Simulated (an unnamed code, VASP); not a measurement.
## Zr3Si: VASP beside the unnamed code

Contents of INCAR:

```
PREC = Accurate
ENCUT = 520
EDIFF = 1E-6
ISMEAR = 0
SIGMA = 0.15
LREAL = Auto
LASPH = True
NELM = 60
ALGO = Fast
ISIF = 2
LWAVE = False
LCHARG = False
GGA = PS
NBANDS = 94
```

KPOINTS

```
Automatic mesh
0
Gamma
  7 8 4
```

The input POSCAR:

```
Zr3Si
1.0
    3.0083331042     -5.2105857826      0.0000000000
    0.0000000000      0.0000000000     -4.9128345295
    9.2415056636      5.3355857826      0.0000000000
Zr Si
12 4
Direct
    1.0000000000      0.2500000000      0.6565445341
    0.5000000000      0.2500000000      0.1682583370
    0.2415578130      0.2500000000      0.8924432258
    0.7415578130      0.2500000000      0.4041570287
    0.7584421870      0.2500000000      0.8924432258
    0.2584421870      0.2500000000      0.4041570287
    0.5000000000      0.7500000000      0.8083140573
    0.0000000000      0.7500000000      0.3200278602
    0.2584421870      0.7500000000      0.5724153656
    0.7584421870      0.7500000000      0.0841291685
    0.7415578130      0.7500000000      0.5724153656
    0.2415578130      0.7500000000      0.0841291685
    0.0000000000      0.7500000000      0.8138103285
    0.5000000000      0.7500000000      0.3255241314
    0.5000000000      0.2500000000      0.6510482629
    0.0000000000      0.2500000000      0.1627620657
```

Input for the unnamed code:

```yaml
crystal:
  lattice:
    - [3.0083331042, -5.2105857826, 0.0]
    - [0.0, 0.0, -4.9128345295]
    - [9.2415056636, 5.3355857826, 0.0]
  atoms:
    - { symbol: Zr, position: [1.0, 0.25, 0.6565445341] }
    - { symbol: Zr, position: [0.5, 0.25, 0.168258337] }
    - { symbol: Zr, position: [0.241557813, 0.25, 0.8924432258] }
    - { symbol: Zr, position: [0.741557813, 0.25, 0.4041570287] }
    - { symbol: Zr, position: [0.758442187, 0.25, 0.8924432258] }
    - { symbol: Zr, position: [0.258442187, 0.25, 0.4041570287] }
    - { symbol: Zr, position: [0.5, 0.75, 0.8083140573] }
    - { symbol: Zr, position: [0.0, 0.75, 0.3200278602] }
    - { symbol: Zr, position: [0.258442187, 0.75, 0.5724153656] }
    - { symbol: Zr, position: [0.758442187, 0.75, 0.0841291685] }
    - { symbol: Zr, position: [0.741557813, 0.75, 0.5724153656] }
    - { symbol: Zr, position: [0.241557813, 0.75, 0.0841291685] }
    - { symbol: Si, position: [0.0, 0.75, 0.8138103285] }
    - { symbol: Si, position: [0.5, 0.75, 0.3255241314] }
    - { symbol: Si, position: [0.5, 0.25, 0.6510482629] }
    - { symbol: Si, position: [0.0, 0.25, 0.1627620657] }
basis:
  ecutwfc: 420
kpoints:
  mp_grid: { grid: [7, 8, 4] }
hamiltonian:
  xc: pbesol
scf:
  occupations: { method: gaussian, width: 0.15 }
output:
  forces: true
  stress: true
  eigenvalues: true
  write_density: true
  write_potential: true
  elf: true
  volumetric_format: npy
```

Alike in both runs: task single point; functional PBEsol; k mesh 7 × 8 × 4; occupations gaussian, width 0.15 eV; no spin polarisation.

|  | VASP | unnamed code |
| --- | --- | --- |
| version | VASP 6.6.1 | unnamed code |
| potentials or method | VASP PAW PBE potentials, release 64 (Zr_sv, Si) | scalar-relativistic, plane waves, PAW |
| plane-wave cutoff (eV) | 520 | 420 |
| valence electrons in the cell | 160 | 160 |

The unnamed code gave:

```
gap on the k mesh at the Fermi level (eV)                     : none
pressure (GPa)                                                : -2.2
traceless stress, the component that is largest in VASP (GPa) : -1.39
rms of the force components (eV/Å)                            : 0.244
```

Task: Estimate VASP's values.

Result: gap on the k mesh at the Fermi level (eV): none; pressure (GPa): -2.1; traceless stress, the component that is largest in VASP (GPa): -1.39; rms of the force components (eV/Å): 0.247.

VASP's potentials were made for PBE, not for PBEsol. Atom by atom the forces differ by 0.004 eV/Å (rms over components). A gap of «none» marks a metal or a gap that the smearing closes.

How long it took:

- unnamed code: 83 s of wall time on 2 threads of an Intel Xeon Platinum 8259CL (Skylake/Cascade Lake), started by `dft run input.yaml --threads 2 --pin off --max-ram 5120MiB --backend cpu --events-out ev --progress --plain --runs-dir out`.

Each time is that of a single run on a shared host, so it is rough. A run may also have computed things that aren't shown. The unnamed code was a development build. These times show the scale of the cost.
